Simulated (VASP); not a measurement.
Here is a VASP 6.6.1 calculation.

The input INCAR:

```
SYSTEM = Sn8BO16
ALGO = Normal ; EDIFF = 1E-6
ENCUT = 520 ; GGA_COMPAT = .False.
ISIF = 2 ; ISMEAR = -1
LASPH = .True. ; LCHARG = .False.
LREAL = .False. ; LWAVE = .False.
NBANDS = 124 ; NELECT = 208.0
NELM = 120 ; PREC = Accurate
SIGMA = 0.01
```

KPOINTS

```
Automatic mesh
0
Gamma
  1 1 1
  0.25 0.25 0.25
```

Contents of POSCAR:

```
Sn8BO16
1.0
    4.8274600320      4.8274600320      0.0000000000
   -4.8274600320      4.8274600320      0.0000000000
    0.0000000000      0.0000000000      6.4759066843
Sn O B
8 16 1
Direct
   -0.0145380252      0.5156986297      0.2618142453
    0.5187231478     -0.0111492177      0.2614269796
   -0.0113149512     -0.0156022154     -0.0115547974
    0.5152077740      0.5200924608     -0.0117039017
   -0.0098364012      0.4845632977      0.7465996390
    0.5137794437      0.0198115738      0.7464332621
    0.0200809290     -0.0086971758      0.5034177843
    0.4845073135      0.5128727359      0.5033043229
    0.0111702308      0.8133990400      0.2454396937
    0.4413629338      0.2980057258      0.2356732808
    0.0618408195      0.2056358018      0.2355516662
    0.4927359318      0.6909402861      0.2448687778
    0.2983554649      0.0627927133      0.0133109006
    0.8134404623      0.4963470673      0.0055522717
    0.2057920751      0.4411271094      0.0132117807
    0.6907958630      0.0051806631      0.0046852771
    0.0139951781      0.7908007552      0.7525158807
    0.5093563517      0.3215055838      0.7474147524
   -0.0025822642      0.1833818556      0.7473454721
    0.4897571341      0.7135000629      0.7525194179
    0.3213622943      0.0010500783      0.5033529051
    0.7907046707      0.4954233739      0.4967965314
    0.1832112375      0.5036892972      0.5032310216
    0.7135204538      0.0132426811      0.4966051141
    0.2516328825      0.2521374027      0.1242631204
```

Potentials or basis: VASP PAW LDA potentials, release 64 (Sn_d, O, B).

The run is started by

```bash
$ cat potpaw_LDA.64/Sn_d/POTCAR potpaw_LDA.64/O/POTCAR potpaw_LDA.64/B/POTCAR > POTCAR
$ mpirun -np 1 vasp_std > vasp.out
```

Predict the largest force.

0.241 eV/Å.

Forces in eV/Å, atoms in the order of the input:
```
Sn  -0.026  0.014  0.016
Sn   0.046 -0.003  0.048
Sn   0.015 -0.005 -0.056
Sn   0.024  0.021 -0.036
Sn  -0.017  0.003 -0.031
Sn   0.013  0.022 -0.027
Sn   0.002 -0.026  0.050
Sn  -0.053  0.010  0.035
O   -0.102  0.020 -0.014
O   -0.119 -0.091 -0.125
O    0.115  0.165 -0.133
O    0.094 -0.012  0.042
O   -0.135  0.091  0.120
O    0.012  0.086 -0.019
O    0.105 -0.087  0.125
O   -0.071 -0.069  0.011
O   -0.111  0.032  0.016
O   -0.083 -0.001  0.019
O    0.092 -0.075  0.021
O    0.102 -0.018 -0.013
O    0.051  0.035 -0.043
O    0.084  0.060  0.013
O   -0.063 -0.076 -0.019
O   -0.019 -0.103 -0.017
B    0.042  0.007  0.016
```

Caveat: the cell carries a net charge on a neutralising background, which shifts energy and pressure.

Time and hardware: the LDA single point behind this (25 atoms in its input) needed 4.5 min (wall time) on one MPI rank of Intel Xeon 8481C. The host was shared, so the time is rough.
